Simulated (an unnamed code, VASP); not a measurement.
Two plane-wave programs on CaO

```
Ca O
1.0
     0.00000    2.39755    2.39755
     2.39755    0.00000    2.39755
     2.39755    2.39755    0.00000
Ca O
1 1
Direct
  0.00000 0.00000 0.00000
  0.50000 0.50000 0.50000
```

Alike in both runs: task single point; functional r2SCANh; k mesh 6 × 6 × 6; no spin polarisation.

|  | VASP | unnamed code |
| --- | --- | --- |
| version | VASP 6.6.1 | unnamed code |
| potentials or method | VASP PAW PBE potentials, release 64 (Ca_sv, O) | plane waves, PAW |
| plane-wave cutoff (eV) | 520 | 500 |
| occupations | gaussian, width 0.01 eV | fixed |
| valence electrons in the cell | 16 | 16 |

VASP gave:

* gap on the k mesh at the Fermi level (eV): 5.07
* pressure (GPa): 0.6

Problem. Estimate the unnamed code's values.

Solution. gap on the k mesh at the Fermi level (eV): 5.08; pressure (GPa): -0.5.

VASP's potentials were made for PBE, not for r2SCANh. The unnamed code's warnings: stress exchange threshold loose, stress scf threshold loose.

Cost of the runs:

|  | VASP | unnamed code |
| --- | --- | --- |
| wall time | not given | 9.3 s |
| run on | 1 core | 4 threads |
| processor | Intel Xeon Platinum 8259CL (Skylake/Cascade Lake) | Arm Neoverse V2 |
| launch command | `mpirun -np 1 vasp_std > vasp.out` | `dft run input.yaml --threads 4 --pin off --max-ram 7372MiB --backend cpu --events-out ev --progress --plain --runs-dir out` |

Each time is that of a single run on a shared host, so it is rough. A run may also have computed things that aren't shown. The unnamed code was a development build.
